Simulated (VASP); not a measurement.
# BaAlHS (P1) in VASP: a series of runs

BaAlHS is run at these levels: PBE; tasks: single point.

Program: VASP 6.6.1. These are calculated values, not measurements. Logs are shortened: lines on timing, memory, paths and dates and some standing lists are left out, and cuts for length are marked.

## (1) The cell of the first run

The typed cell holds 4 atoms: a = 4.456 Å, b = 4.584 Å, c = 5.367 Å, α = 90.34°, β = 92.06°, γ = 58.27°.

## (2) Single point, PBE

Contents of INCAR:

```
SYSTEM = BaAlHS
  PREC = Accurate
  ENCUT = 520
  EDIFF = 1E-6
  ISMEAR = 0
  SIGMA = 0.1
  LREAL = .False.
  LASPH = .True.
  NELM = 100
  ALGO = Normal
  ISIF = 2
  LWAVE = .False.
  LCHARG = .False.
  GGA = PE
  NBANDS = 18
```

Contents of KPOINTS:

```
regular mesh
0
Gamma
  4 4 3
  0 0 0
```

Contents of POSCAR:

```
BaAlHS
1.0
    2.1361160000      3.9099720000     -0.0806980000
   -2.2657960000      3.9848430000     -0.0131830000
   -0.0810540000     -0.0650710000      5.3663330000
Ba Al S H
1 1 1 1
Direct
    0.0029315182     -0.0017885556      0.0078535919
    0.6666769748      0.7133074833      0.5168913355
    0.3519522224      0.3397168537      0.4886456595
    0.6812493836      0.7277605747      0.8519716407
```

Potentials or basis: VASP PAW PBE potentials, release 64 (Ba_sv, Al, S, H).

Command:

```console
> cat potpaw_PBE.64/Ba_sv/POTCAR potpaw_PBE.64/Al/POTCAR potpaw_PBE.64/S/POTCAR potpaw_PBE.64/H/POTCAR > POTCAR
> mpirun -np 1 vasp_std > vasp.out
```

OUTCAR:

```text
SYSTEM = BaAlHS
   PREC = Accurate
   ENCUT = 520
   EDIFF = 1E-6
   ISMEAR = 0
   LREAL = .False.
   LASPH = .True.
   NELM = 100
   ISIF = 2
   GGA = PE

 ion  position               nearest neighbor table
   1  0.003  0.998  0.008-   4 2.46   4 2.76   2 3.55   3 3.61   3 3.64   2 3.65   3 3.65   3 3.71
                             2 3.72   2 3.72   2 3.82   2 3.93
   2  0.667  0.713  0.517-   4 1.80   3 2.45   3 2.61   3 2.73   1 3.55   1 3.65   1 3.72   1 3.72
                             1 3.82   1 3.93
   3  0.352  0.340  0.489-   2 2.45   2 2.61   2 2.73   1 3.61   1 3.64   1 3.65   1 3.71
   4  0.681  0.728  0.852-   2 1.80   1 2.46   1 2.76

  LATTYP: Found a triclinic cell.
 ALAT       =     4.4561625614
 B/A-ratio  =     1.0286859024
 C/A-ratio  =     1.2044757068
 COS(alpha) =     0.0059498949
 COS(beta)  =     0.0359824533
 COS(gamma) =     0.5258569108

  Lattice vectors:

 A1 = (  -2.1361160000,  -3.9099720000,   0.0806980000)
 A2 = (   2.2657960000,  -3.9848430000,   0.0131830000)
 A3 = (  -0.0810540000,  -0.0650710000,   5.3663330000)

Analysis of symmetry for initial positions (statically):
=====================================================================
 Subroutine PRICEL returns:
 Original cell was already a primitive cell.

 Routine SETGRP: Setting up the symmetry group for a
 triclinic supercell.

 Subroutine GETGRP returns: Found  1 space group operations
 (whereof  1 operations were pure point group operations)
 out of a pool of  2 trial point group operations.

The static configuration has the point symmetry C_1 .

Analysis of symmetry for dynamics (positions and initial velocities):
=====================================================================
 Subroutine PRICEL returns:
 Original cell was already a primitive cell.

 Routine SETGRP: Setting up the symmetry group for a
 triclinic supercell.

 Subroutine GETGRP returns: Found  1 space group operations
 (whereof  1 operations were pure point group operations)
 out of a pool of  2 trial point group operations.

The dynamic configuration has the point symmetry C_1 .

 Subroutine INISYM returns: Found  1 space group operations
 (whereof  1 operations are pure point group operations),
 and found     1 'primitive' translations

----------------------------------------------------------------------------------------

                                     Primitive cell

  volume of cell :      93.1845

  direct lattice vectors                    reciprocal lattice vectors
     2.136116000  3.909972000 -0.080698000     0.229470991  0.130494728  0.005048320
    -2.265796000  3.984843000 -0.013183000    -0.225112154  0.122945022 -0.001909327
    -0.081054000 -0.065071000  5.366333000     0.002897732  0.002264386  0.186418215

  length of vectors
     4.456162561  4.583991606  5.367339551     0.264028967  0.256504592  0.186454485

  position of ions in fractional coordinates (direct lattice)
     0.002931518  0.998211444  0.007853592
     0.666676975  0.713307483  0.516891335
     0.351952222  0.339716854  0.488645660
     0.681249384  0.727760575  0.851971641

  ion indices of the primitive-cell ions
   primitive index   ion index
                 1           1
                 2           2
                 3           3
                 4           4

----------------------------------------------------------------------------------------

 KPOINTS: regular mesh

Automatic generation of k-mesh.
 Grid dimensions read from file:
 generate k-points for:    4    4    3

 Generating k-lattice:

  Cartesian coordinates                     Fractional coordinates (reciprocal lattice)
     0.057367748  0.032623682  0.001262080     0.250000000  0.000000000 -0.000000000
    -0.056278038  0.030736256 -0.000477332    -0.000000000  0.250000000  0.000000000
     0.000965911  0.000754795  0.062139405    -0.000000000  0.000000000  0.333333333

  Length of vectors
     0.066007242  0.064126148  0.062151495

  Shift w.r.t. Gamma in fractional coordinates (k-lattice)
     0.000000000  0.000000000  0.000000000

 Subroutine IBZKPT returns following result:
 ===========================================

 Found     26 irreducible k-points:

 Following reciprocal coordinates:
            Coordinates               Weight
  0.000000  0.000000  0.000000      1.000000
  0.250000 -0.000000  0.000000      2.000000
  0.500000 -0.000000  0.000000      1.000000
  0.000000  0.250000 -0.000000      2.000000
  0.250000  0.250000 -0.000000      2.000000
  0.500000  0.250000  0.000000      2.000000
[... 16 lines left out ...]
 -0.000000 -0.250000  0.333333      2.000000
  0.250000 -0.250000  0.333333      2.000000
 [... further k-points ...]
   k-points           NKPTS =     26   k-points in BZ     NKDIM =     26   number of bands    NBANDS=     18
   number of dos      NEDOS =    301   number of ions     NIONS =      4
   total plane-waves  NPLWV =  51840
   dimension x,y,z NGX =    36 NGY =   36 NGZ =   40
   dimension x,y,z NGXF=    72 NGYF=   72 NGZF=   80
   ions per type =               1   1   1   1
   NGX,Y,Z   is equivalent  to a cutoff of  13.43, 13.06, 12.39 a.u.
   NGXF,Y,Z  is equivalent  to a cutoff of  26.86, 26.11, 24.78 a.u.
 SYSTEM =  BaAlHS
   PREC   = accura    normal or accurate (medium, high low for compatibility)
   ISTART =      0    job   : 0-new  1-cont  2-samecut
   ICHARG =      2    charge: 1-file 2-atom 10-const
   ISPIN  =      1    spin polarized calculation?
   LNONCOLLINEAR =      F non collinear calculations
   LSORBIT =      F    spin-orbit coupling
   LASPH  =      T    aspherical Exc in radial PAW
   ENCUT  =  520.0 eV  38.22 Ry    6.18 a.u.   8.29  8.52  9.98*2*pi/ulx,y,z
   NELM   =    100;   NELMIN=  2; NELMDL= -5     # of ELM steps
   EDIFF  = 0.1E-05   stopping-criterion for ELM
   LREAL  =      F    real-space projection
   EDIFFG = 0.1E-04   stopping-criterion for IOM
   NSW    =      0    number of steps for IOM
   IBRION =     -1    ionic relax: 0-MD 1-quasi-New 2-CG
   NFREE  =      0    steps in history (QN), initial steepest desc. (CG)
   ISIF   =      2    stress and relaxation
   ISYM   =      2    0-nonsym 1-usesym 2-fastsym
   POTIM  = 0.5000    time-step for ionic-motion
   TEBEG  =    0.0;   TEEND  =   0.0 temperature during run
   PSTRESS=    0.0 pullay stress
   NELECT =      20.0000    total number of electrons
   NUPDOWN=      -1.0000    fix difference up-down
   EMIN   =  10.00;   EMAX   =-10.00  energy-range for DOS
   EFERMI =   0.00;   METHOD = LEGACY
   ISMEAR =     0;   SIGMA  =   0.10  broadening in eV -4-tet -1-fermi 0-gaus
   EFERMI_NEDOS =   21; number of points for ismear=-14 and -15
   IALGO  =     38    algorithm
   IMIX   =      4    mixing-type and parameters
     AMIX     =   0.40;   BMIX     =  1.00
     AMIX_MAG =   1.60;   BMIX_MAG =  1.00
  volume/ion in A,a.u.               =      23.30       157.21
  Fermi-wavevector in a.u.,A,eV,Ry     =   0.980175  1.852262 13.071703  0.960743
  Thomas-Fermi vector in A             =   2.111085
   LORBIT       =      0    0 simple, 1 ext, 2 COOP (PROOUT), +10 PAW based schemes
   GGA     = PE    functional components
   LHFCALC =     F    Hartree Fock is set to
   AEXX    =    0.0000 exact exchange contribution
   IVDW    =     0    specifies the selected vdW correction
   LEPSILON=     F    determine dielectric tensor
   LRPA    =     F    only Hartree local field effects (RPA)
 non-spin polarized calculation
 Gauss-broadening in eV      SIGMA  =   0.10
  energy-cutoff  :      520.00
  volume of cell :       93.18
 maximum number of plane-waves:      2524
 NGX is ok and might be reduce to    36
   NGX = 17   NGY = 17   NGZ = 19

 number of electron      19.9999999 magnetization

 Free energy of the ion-electron system (eV)
  ---------------------------------------------------
  ext. energy  EPLUGINS =         0.00000000
  ---------------------------------------------------
  free energy    TOTEN  =       -15.56627600 eV

  energy without entropy =      -15.56360414  energy(sigma->0) =      -15.56494007

 E-fermi :   4.3776     XC(G=0):  -8.7405

 val. band max:        4.2802931953   @ k =   0.2500   0.5000   0.3333
 cond. band min:       4.4693975721   @ k =   0.2500   0.2500  -0.0000
 fundamental gap:      0.1891043768
 Fermi energy:         4.3776274203

 k-point     1 :       0.0000    0.0000    0.0000
  band No.  band energies     occupation
      1     -24.6723      2.00000
      2      -9.9130      2.00000
      3      -9.7555      2.00000
      4      -9.7141      2.00000
      5      -9.5048      2.00000
      6      -1.8131      2.00000
[... 10 lines left out ...]
     17       7.4827      0.00000
     18       7.8870      0.00000

 k-point     2 :       0.2500   -0.0000    0.0000
  band No.  band energies     occupation
      1     -24.6556      2.00000
      2     -10.0834      2.00000
      3      -9.8657      2.00000
      4      -9.8025      2.00000
      5      -9.1763      2.00000
      6      -2.3745      2.00000
[... 10 lines left out ...]
     17       8.2363      0.00000
     18       9.8487      0.00000

 k-point     3 :       0.5000   -0.0000    0.0000
  band No.  band energies     occupation
      1     -24.6389      2.00000
      2     -10.3066      2.00000
      3      -9.8645      2.00000
      4      -9.8121      2.00000
      5      -8.9596      2.00000
      6      -2.9177      2.00000
[... 10 lines left out ...]
     17       9.6182      0.00000
     18      10.2840      0.00000

 k-point     4 :       0.0000    0.2500   -0.0000
  band No.  band energies     occupation
      1     -24.6582      2.00000
      2     -10.0759      2.00000
      3      -9.8688      2.00000
      4      -9.7543      2.00000
      5      -9.2029      2.00000
      6      -2.5815      2.00000
[... 375 lines left out ...]
      4      -9.8845      2.00000
      5      -9.0543      2.00000
      6      -2.8423      2.00000
[... 10 lines left out ...]
     17       8.7442      0.00000
     18       9.5710      0.00000

 k-point    23 :      -0.0000   -0.2500    0.3333
  band No.  band energies     occupation
      1     -24.6571      2.00000
      2     -10.1656      2.00000
      3      -9.9632      2.00000
      4      -9.7475      2.00000
      5      -9.0111      2.00000
      6      -2.3607      2.00000
[... 10 lines left out ...]
     17       8.7900      0.00000
     18       9.0484      0.00000

 k-point    24 :       0.2500   -0.2500    0.3333
  band No.  band energies     occupation
      1     -24.6405      2.00000
      2     -10.1116      2.00000
      3      -9.9534      2.00000
      4      -9.8762      2.00000
      5      -9.0496      2.00000
      6      -2.8778      2.00000
[... 10 lines left out ...]
     17       9.1239      0.00000
     18       9.8392      0.00000

 [... further k-points ...]

------------------------ aborting loop because EDIFF is reached ----------------------------------------

  FORCE on cell =-STRESS in cart. coord.  units (eV):
  Direction    XX          YY          ZZ          XY          YZ          ZX
  --------------------------------------------------------------------------------------
  -------------------------------------------------------------------------------------
  Total       -0.2448297      0.5192998     -3.1096734     -0.1627953      0.1275702      0.3604126
  in kB       -4.2095058      8.9286368    -53.4664982     -2.7990377      2.1933912      6.1967927
  external PRESSURE =     -16.2491224 kB  Pullay stress =       0.0000000 kB

 VOLUME and BASIS-vectors are now :
 -----------------------------------------------------------------------------
  energy-cutoff  :      520.00
  volume of cell :       93.18
      direct lattice vectors                 reciprocal lattice vectors
     2.136116000  3.909972000 -0.080698000     0.229470991  0.130494728  0.005048320
    -2.265796000  3.984843000 -0.013183000    -0.225112154  0.122945022 -0.001909327
    -0.081054000 -0.065071000  5.366333000     0.002897732  0.002264386  0.186418215

 POSITION                                       TOTAL-FORCE (eV/Angst)
 -----------------------------------------------------------------------------------
     -2.25612      3.98867      0.02875        -0.144133      0.489790      0.476532
     -0.23401      5.41547      2.71061         0.204427     -0.199617     -0.659387
     -0.05753      2.69804      2.58936        -0.253537      0.271821      0.472489
     -0.26279      5.50824      4.50739         0.193243     -0.561994     -0.289634
 -----------------------------------------------------------------------------------
    total drift:                               -0.000071      0.000437     -0.000011

  FREE ENERGIE OF THE ION-ELECTRON SYSTEM (eV)
  ---------------------------------------------------
  free  energy   TOTEN  =       -15.5662760030 eV

  energy  without entropy=      -15.5636041350  energy(sigma->0) =      -15.56494007
```

Wall time 64 s (1 thread of Intel Xeon Platinum 8488C (Sapphire Rapids), shared host); peak memory 0.24 GiB.

What came out:

```yaml
Free_energy: -15.5663 eV
Pressure: -1.6 GPa
Largest_force: 0.719 eV/Å
Band_gap_on_the_k_mesh: 0.19 eV (least direct gap 0.86 eV)
```

Forces in eV/Å, atoms in the order of the input:
```
Ba  -0.144  0.490  0.477
Al   0.204 -0.200 -0.659
S   -0.254  0.272  0.472
H    0.193 -0.562 -0.290
```

Caveat: spin-orbit coupling is left out, which moves the levels of the heavy elements; an odd mesh through Γ misses points on the zone boundary, where band edges can lie.

## (3) Single point, PBE

Contents of INCAR:

```
SYSTEM = BaAlHS
PREC = Accurate
ENCUT = 520
EDIFF = 1E-6
ISMEAR = 0
SIGMA = 0.1
LREAL = .False.
LASPH = .True.
NELM = 100
ALGO = Normal
ISIF = 2
LWAVE = .False.
LCHARG = .False.
GGA = PE
NBANDS = 18
```

KPOINTS is that of step 2.

Contents of POSCAR:

```
BaAlHS
1.0
    2.1361160000      3.9099720000     -0.0806980000
   -2.2657960000      3.9848430000     -0.0131830000
   -0.0810540000     -0.0650710000      5.3663330000
Ba Al S H
1 1 1 1
Direct
    0.0046643904     -0.0090582535      0.0090042851
    0.6809554880      0.7409990822      0.4932903599
    0.3819537916      0.3347049812      0.5141066205
    0.6788799793      0.7140248610      0.8196228684
```

Potentials or basis: VASP PAW PBE potentials, release 64 (Ba_sv, Al, S, H).

Command:

```console
> cat potpaw_PBE.64/Ba_sv/POTCAR potpaw_PBE.64/Al/POTCAR potpaw_PBE.64/S/POTCAR potpaw_PBE.64/H/POTCAR > POTCAR
> mpirun -np 1 vasp_std > vasp.out
```

Wall time 67 s (1 thread of Intel Xeon Platinum 8488C (Sapphire Rapids), shared host); peak memory 0.24 GiB.

Results (log left out):

| Item | Value |
| --- | --- |
| Free energy | -15.6155 eV |
| Pressure | -0.8 GPa |
| Largest force | 0.880 eV/Å |
| Band gap on the k mesh | 0.25 eV (least direct gap 0.52 eV) |

Forces in eV/Å, atoms in the order of the input:
```
Ba  -0.136  0.419  0.164
Al   0.556 -0.648 -0.212
S   -0.666  0.436  0.046
H    0.246 -0.206  0.002
```

Stress tensor (GPa, compression positive):
```
 0.49 -0.85  0.65
-0.85  1.14  0.46
 0.65  0.46 -4.05
```

Levels at points of the mesh, in eV from the valence-band top:
| k point | band 6 | band 7 | band 8 | band 9 | band 10 | band 11 | band 12 | band 13 | band 14 | band 15 |
| --- | --- | --- | --- | --- | --- | --- | --- | --- | --- | --- |
| (0.00, 0.00, 0.00) | -5.50 | -4.17 | -3.47 | -3.23 | -0.90 | 0.69 | 1.44 | 1.89 | 2.79 | 3.09 |
| (0.50, 0.00, 0.00) | -6.86 | -4.44 | -4.07 | -3.17 | -0.68 | 0.76 | 2.08 | 2.28 | 3.58 | 4.35 |
| (0.00, 0.50, 0.00) | -7.32 | -4.02 | -3.64 | -3.28 | -0.46 | 0.74 | 2.14 | 2.34 | 3.33 | 3.99 |
| (0.50, 0.50, 0.00) | -6.73 | -4.24 | -4.11 | -2.92 | -0.80 | 0.69 | 1.59 | 2.46 | 3.56 | 4.27 |

Caveat: spin-orbit coupling is left out, which moves the levels of the heavy elements; an odd mesh through Γ misses points on the zone boundary, where band edges can lie.

(Continued in part 2 of 2.)
